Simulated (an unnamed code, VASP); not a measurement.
## Two plane-wave programs on ZnRe

```
Zn Re
1.0
     4.48615    0.00000    0.00000
     0.00000    2.65180    0.00000
     0.00000    0.00000    4.88991
Zn Re
2 2
Direct
  0.75000 0.00000 0.63741
  0.25000 0.00000 0.36259
  0.75000 0.50000 0.13450
  0.25000 0.50000 0.86550
```

Change from the starting cell: the structure that the rattled caesium chloride type (Pm-3m, No. 221) fell into.

Alike in both runs: task single point; functional PBE; k mesh 4 × 6 × 4; occupations gaussian, width 0.1 eV; no spin polarisation.

|  | VASP | unnamed code |
| --- | --- | --- |
| version | VASP 6.6.1 | unnamed code |
| potentials or method | VASP PAW PBE potentials, release 64 (Zn, Re_sv_GW) | scalar-relativistic, plane waves, PAW |
| plane-wave cutoff (eV) | 560 | 420 |
| valence electrons in the cell | 54 | 54 |

The unnamed code gave:

* gap on the k mesh at the Fermi level (eV): none
* pressure (GPa): -0.4
* traceless stress, the component that is largest in VASP (GPa): 0.09
* rms of the force components (eV/Å): 0.065

Q: Which values does VASP return?

A: gap on the k mesh at the Fermi level (eV): none; pressure (GPa): -0.8; traceless stress, the component that is largest in VASP (GPa): 0.21; rms of the force components (eV/Å): 0.061.

Atom by atom the forces differ by 0.004 eV/Å (rms over components). A gap of «none» marks a metal or a gap that the smearing closes.

The k mesh is coarse, so the values compare programs but aren't converged. Spin-orbit coupling is off throughout.

Time and hardware:

- unnamed code: 1.3 s of wall time on 1 thread of an AMD EPYC 9B45 (Zen 5), started by `dft run input.yaml --threads 1 --pin off --max-ram 2560MiB --backend cpu --events-out ev --progress --plain --runs-dir out`.

Each time is that of a single run on a shared host, so it is rough. A run may also have computed things that aren't shown. The unnamed code was a development build.
